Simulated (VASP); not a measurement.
# Cu12O in VASP: single point with PBE

Aim: the single point of Cu12O with PBE.

Everything below comes from runs of VASP 6.6.1. Logs are shortened: lines on timing, memory, paths and dates and some standing lists are left out, and cuts for length are marked.

**1. The cell of the first run**

The cell holds a slab with vacuum, 13 atoms: a = 5.132 Å, b = 5.132 Å, c = 19.622 Å, α = 90.00°, β = 90.00°, γ = 120.00°.

**2. Single point, PBE**

INCAR

```
PREC = Accurate
ENCUT = 610
EDIFF = 1E-6
ISMEAR = 0
SIGMA = 0.1
LREAL = False
LASPH = True
NELM = 120
ALGO = Normal
ISIF = 2
LWAVE = False
LCHARG = False
LDIPOL = True
IDIPOL = 3
DIPOL = 0.5 0.5 0.324
GGA = PE
NBANDS = 129
GGA_COMPAT = False
NELMDL = -8
```

KPOINTS

```
Automatic mesh
0
Gamma
  6 6 1
```

POSCAR

```
Cu12O
1.0
    5.1319544695      0.0000000000      0.0000000000
   -2.5659772347      4.4444029416      0.0000000000
    0.0000000000      0.0000000000     19.6215699228
Cu O
12 1
Direct
    0.3333333333      0.1666666667      0.2038572864
    0.3333333333      0.6666666667      0.2038572864
    0.8333333333      0.1666666667      0.2038572864
    0.8333333333      0.6666666667      0.2038572864
    0.1666666667      0.3333333333      0.3088787979
    0.1666666667      0.8333333333      0.3088787979
    0.6666666667      0.3333333333      0.3088787979
    0.6666666667      0.8333333333      0.3088787979
    0.0000000000      0.0000000000      0.4139103015
    0.0000000000      0.5000000000      0.4139103015
    0.5000000000      0.0000000000      0.4139103015
    0.5000000000      0.5000000000      0.4139103015
    0.0000000000      0.0000000000      0.5013898809
```

Potentials or basis: VASP PAW PBE potentials, release 64 (Cu_sv_GW, O).

Run with:

```console
cat potpaw_PBE.64/Cu_sv_GW/POTCAR potpaw_PBE.64/O/POTCAR > POTCAR
mpirun -np 1 vasp_std > vasp.out
```

OUTCAR:

```text
PREC = Accurate
   ENCUT = 610
   EDIFF = 1E-6
   ISMEAR = 0
   LREAL = False
   LASPH = True
   NELM = 120
   ISIF = 2
   GGA = PE
   NELMDL = -8

 ion  position               nearest neighbor table
   1  0.333  0.167  0.204-   5 2.54   6 2.54   7 2.54   2 2.57   2 2.57   4 2.57   4 2.57   3 2.57
                             3 2.57
   2  0.333  0.667  0.204-   6 2.54   5 2.54   8 2.54   1 2.57   1 2.57   3 2.57   3 2.57   4 2.57
                             4 2.57
   3  0.833  0.167  0.204-   7 2.54   8 2.54   5 2.54   4 2.57   4 2.57   2 2.57   2 2.57   1 2.57
                             1 2.57
   4  0.833  0.667  0.204-   8 2.54   7 2.54   6 2.54   3 2.57   3 2.57   1 2.57   1 2.57   2 2.57
                             2 2.57
   5  0.167  0.333  0.309-   1 2.54   2 2.54   3 2.54   9 2.54  12 2.54  10 2.54   6 2.57   6 2.57
                             8 2.57   8 2.57   7 2.57   7 2.57
   6  0.167  0.833  0.309-   2 2.54   1 2.54   4 2.54  10 2.54  11 2.54   9 2.54   5 2.57   5 2.57
                             7 2.57   7 2.57   8 2.57   8 2.57
   7  0.667  0.333  0.309-   3 2.54   4 2.54   1 2.54  11 2.54  10 2.54  12 2.54   8 2.57   8 2.57
                             6 2.57   6 2.57   5 2.57   5 2.57
   8  0.667  0.833  0.309-   4 2.54   3 2.54   2 2.54  12 2.54   9 2.54  11 2.54   7 2.57   7 2.57
                             5 2.57   5 2.57   6 2.57   6 2.57
   9  0.000  0.000  0.414-  13 1.72   5 2.54   8 2.54   6 2.54  10 2.57  10 2.57  12 2.57  12 2.57
                            11 2.57  11 2.57
  10  0.000  0.500  0.414-   6 2.54   7 2.54   5 2.54   9 2.57   9 2.57  11 2.57  11 2.57  12 2.57
                            12 2.57
  11  0.500  0.000  0.414-   7 2.54   6 2.54   8 2.54  12 2.57  12 2.57  10 2.57  10 2.57   9 2.57
                             9 2.57
  12  0.500  0.500  0.414-   8 2.54   5 2.54   7 2.54  11 2.57  11 2.57   9 2.57   9 2.57  10 2.57
                            10 2.57
  13  0.000  0.000  0.501-   9 1.72

  LATTYP: Found a hexagonal cell.
 ALAT       =     5.1319544695
 C/A-ratio  =     3.8234107569

  Lattice vectors:

 A1 = (   5.1319544695,   0.0000000000,   0.0000000000)
 A2 = (  -2.5659772347,   4.4444029416,   0.0000000000)
 A3 = (   0.0000000000,   0.0000000000,  19.6215699228)

Analysis of symmetry for initial positions (statically):
=====================================================================
 Subroutine PRICEL returns:
 Original cell was already a primitive cell.

 Routine SETGRP: Setting up the symmetry group for a
 hexagonal supercell.

 Subroutine GETGRP returns: Found  6 space group operations
 (whereof  6 operations were pure point group operations)
 out of a pool of 24 trial point group operations.

The static configuration has the point symmetry C_3v.

Analysis of symmetry for dynamics (positions and initial velocities):
=====================================================================
 Subroutine PRICEL returns:
 Original cell was already a primitive cell.

 Routine SETGRP: Setting up the symmetry group for a
 hexagonal supercell.

 Subroutine GETGRP returns: Found  6 space group operations
 (whereof  6 operations were pure point group operations)
 out of a pool of 24 trial point group operations.

The dynamic configuration has the point symmetry C_3v.

 Subroutine INISYM returns: Found  6 space group operations
 (whereof  6 operations are pure point group operations),
 and found     1 'primitive' translations

----------------------------------------------------------------------------------------

                                     Primitive cell

  volume of cell :     447.5381

  direct lattice vectors                    reciprocal lattice vectors
     5.131954470  0.000000000  0.000000000     0.194857535  0.112501051  0.000000000
    -2.565977235  4.444402942  0.000000000     0.000000000  0.225002101  0.000000000
     0.000000000  0.000000000 19.621569923     0.000000000  0.000000000  0.050964322

  length of vectors
     5.131954470  5.131954469 19.621569923     0.225002101  0.225002101  0.050964322

  position of ions in fractional coordinates (direct lattice)
     0.333333333  0.166666667  0.203857286
     0.333333333  0.666666667  0.203857286
     0.833333333  0.166666667  0.203857286
[... 43 lines left out ...]
     0.037500350  0.037500350  0.050964322

  Shift w.r.t. Gamma in fractional coordinates (k-lattice)
     0.000000000  0.000000000  0.000000000

 Subroutine IBZKPT returns following result:
 ===========================================

 Found      7 irreducible k-points:

 Following reciprocal coordinates:
            Coordinates               Weight
  0.000000  0.000000  0.000000      1.000000
  0.166667  0.000000  0.000000      6.000000
  0.333333  0.000000  0.000000      6.000000
  0.500000  0.000000  0.000000      3.000000
  0.166667  0.166667  0.000000      6.000000
  0.333333  0.166667  0.000000     12.000000
  0.333333  0.333333  0.000000      2.000000
   k-points           NKPTS =      7   k-points in BZ     NKDIM =      7   number of bands    NBANDS=    129
   number of dos      NEDOS =    301   number of ions     NIONS =     13
   total plane-waves  NPLWV = 282240
   dimension x,y,z NGX =    42 NGY =   42 NGZ =  160
   dimension x,y,z NGXF=    84 NGYF=   84 NGZF=  320
   ions per type =              12   1
   NGX,Y,Z   is equivalent  to a cutoff of  13.61, 13.61, 13.56 a.u.
   NGXF,Y,Z  is equivalent  to a cutoff of  27.21, 27.21, 27.11 a.u.
 SYSTEM =  unknown system
   PREC   = accura    normal or accurate (medium, high low for compatibility)
   ISTART =      0    job   : 0-new  1-cont  2-samecut
   ICHARG =      2    charge: 1-file 2-atom 10-const
   ISPIN  =      1    spin polarized calculation?
   LNONCOLLINEAR =      F non collinear calculations
   LSORBIT =      F    spin-orbit coupling
   LASPH  =      T    aspherical Exc in radial PAW
   ENCUT  =  610.0 eV  44.83 Ry    6.70 a.u.  10.33 10.33 39.51*2*pi/ulx,y,z
   NELM   =    120;   NELMIN=  2; NELMDL= -8     # of ELM steps
   EDIFF  = 0.1E-05   stopping-criterion for ELM
   LREAL  =      F    real-space projection
   EDIFFG = 0.1E-04   stopping-criterion for IOM
   NSW    =      0    number of steps for IOM
   IBRION =     -1    ionic relax: 0-MD 1-quasi-New 2-CG
   NFREE  =      0    steps in history (QN), initial steepest desc. (CG)
   ISIF   =      2    stress and relaxation
   ISYM   =      2    0-nonsym 1-usesym 2-fastsym
   POTIM  = 0.5000    time-step for ionic-motion
   TEBEG  =    0.0;   TEEND  =   0.0 temperature during run
   PSTRESS=    0.0 pullay stress
   NELECT =     234.0000    total number of electrons
   NUPDOWN=      -1.0000    fix difference up-down
   EMIN   =  10.00;   EMAX   =-10.00  energy-range for DOS
   EFERMI =   0.00;   METHOD = LEGACY
   ISMEAR =     0;   SIGMA  =   0.10  broadening in eV -4-tet -1-fermi 0-gaus
   EFERMI_NEDOS =   21; number of points for ismear=-14 and -15
   IALGO  =     38    algorithm
   IMIX   =      4    mixing-type and parameters
     AMIX     =   0.40;   BMIX     =  1.00
     AMIX_MAG =   1.60;   BMIX_MAG =  1.00
  volume/ion in A,a.u.               =      34.43       232.32
  Fermi-wavevector in a.u.,A,eV,Ry     =   1.318874  2.492311 23.666380  1.739430
  Thomas-Fermi vector in A             =   2.448813
   LORBIT       =      0    0 simple, 1 ext, 2 COOP (PROOUT), +10 PAW based schemes
   GGA     = PE    functional components
   LHFCALC =     F    Hartree Fock is set to
   AEXX    =    0.0000 exact exchange contribution
   IVDW    =     0    specifies the selected vdW correction
   LEPSILON=     F    determine dielectric tensor
   LRPA    =     F    only Hartree local field effects (RPA)
 non-spin polarized calculation
 Gauss-broadening in eV      SIGMA  =   0.10
  energy-cutoff  :      610.00
  volume of cell :      447.54
 maximum number of plane-waves:     15346
 NGX is ok and might be reduce to    42

 dipolmoment           0.000000      0.000000     -0.430821 electrons x Angstroem

 number of electron     233.9999799 magnetization

 dipolmoment           0.000000      0.000000      0.275152 electrons x Angstroem

 Free energy of the ion-electron system (eV)
  ---------------------------------------------------
  ext. energy  EPLUGINS =         0.00000000
  ---------------------------------------------------
  free energy    TOTEN  =       -46.28885088 eV

  energy without entropy =      -46.23680000  energy(sigma->0) =      -46.26282544

 E-fermi :  -1.3574     XC(G=0):  -5.3541

 val. band max:       -1.3721880939   @ k =   0.1667   0.0000   0.0000
 cond. band min:      -1.3436113792   @ k =   0.0000   0.0000   0.0000
 fundamental gap:      0.0285767146
 Fermi energy:        -1.3573916472

 k-point     1 :       0.0000    0.0000    0.0000
  band No.  band energies     occupation
      1    -114.4149      2.00000
      2    -113.9503      2.00000
      3    -113.9437      2.00000
      4    -113.9437      2.00000
      5    -113.8741      2.00000
      6    -113.7048      2.00000
[... 913 lines left out ...]
    128       3.6331      0.00000
    129       4.8532      0.00000

------------------------ aborting loop because EDIFF is reached ----------------------------------------

 vacuum level on the upper side and lower side of the slab       (xc-potential included)         0.973        -1.186

  FORCE on cell =-STRESS in cart. coord.  units (eV):
  Direction    XX          YY          ZZ          XY          YZ          ZX
  --------------------------------------------------------------------------------------
  -------------------------------------------------------------------------------------
  Total       -7.4399143     -7.4399143     -2.7738644     -0.0000000      0.0000000      0.0000000
  in kB      -26.6347448    -26.6347448     -9.9303792     -0.0000000      0.0000000      0.0000000
  external PRESSURE =     -21.0666229 kB  Pullay stress =       0.0000000 kB

 VOLUME and BASIS-vectors are now :
 -----------------------------------------------------------------------------
  energy-cutoff  :      610.00
  volume of cell :      447.54
      direct lattice vectors                 reciprocal lattice vectors
     5.131954470  0.000000000  0.000000000     0.194857535  0.112501051  0.000000000
    -2.565977235  4.444402942  0.000000000     0.000000000  0.225002101  0.000000000
     0.000000000  0.000000000 19.621569923     0.000000000  0.000000000  0.050964322

 POSITION                                       TOTAL-FORCE (eV/Angst)
 -----------------------------------------------------------------------------------
      1.28299      0.74073      4.00000        -0.003621     -0.002091     -0.076520
     -0.00000      2.96294      4.00000         0.000000     -0.000000     -0.080489
      3.84897      0.74073      4.00000         0.003621     -0.002091     -0.076520
      2.56598      2.96294      4.00000         0.000000      0.004182     -0.076520
      0.00000      1.48147      6.06069        -0.000000     -0.003393      0.036488
     -1.28299      3.70367      6.06069        -0.002939      0.001697      0.036488
      2.56598      1.48147      6.06069        -0.000000     -0.000000      0.062016
      1.28299      3.70367      6.06069         0.002939      0.001697      0.036488
      0.00000      0.00000      8.12157        -0.000000     -0.000000     -0.243809
     -1.28299      2.22220      8.12157         0.016830      0.009717      0.109664
      2.56598      0.00000      8.12157        -0.000000     -0.019434      0.109664
      1.28299      2.22220      8.12157        -0.016830      0.009717      0.109664
      0.00000      0.00000      9.83806         0.000000     -0.000000      0.053387
 -----------------------------------------------------------------------------------
    total drift:                               -0.000000     -0.000001     -0.033959

  FREE ENERGIE OF THE ION-ELECTRON SYSTEM (eV)
  ---------------------------------------------------
  free  energy   TOTEN  =       -46.2888508772 eV

  energy  without entropy=      -46.2368000035  energy(sigma->0) =      -46.26282544

 vacuum level on the upper side and lower side of the slab         5.493         3.306
```

Run time: 52 min. Hardware: 1 thread of Intel Xeon Platinum 8375C at 2.90GHz (Ice Lake), shared host; peak memory 0.81 GiB.

Results:

| Property | Result |
| --- | --- |
| Free energy | -46.2889 eV |
| Largest force | 0.244 eV/Å |
| Band gap on the k mesh | zero (bands 117 and 118 overlap by 0.62 eV) |

Forces in eV/Å, atoms in the order of the input:
```
Cu  -0.004 -0.002 -0.077
Cu   0.000  0.000 -0.080
Cu   0.004 -0.002 -0.077
Cu   0.000  0.004 -0.077
Cu   0.000 -0.003  0.036
Cu  -0.003  0.002  0.036
Cu   0.000  0.000  0.062
Cu   0.003  0.002  0.036
Cu   0.000  0.000 -0.244
Cu   0.017  0.010  0.110
Cu   0.000 -0.019  0.110
Cu  -0.017  0.010  0.110
O    0.000  0.000  0.053
```

Levels at points of the mesh, in eV from the Fermi level:
```tsv
k point	band 115	band 116	band 117	band 118	band 119	band 120
(0.00, 0.00, 0.00)	-0.52	0.01	0.26	0.26	1.11	1.17
(0.50, 0.00, 0.00)	-0.60	-0.57	-0.07	0.08	0.76	0.90
```

With open d or f shells a metallic result of PBE can be an artefact of self-interaction; +U or a hybrid may open a gap.

The gap in the log of VASP goes by the Fermi energy; the results here count the filled bands.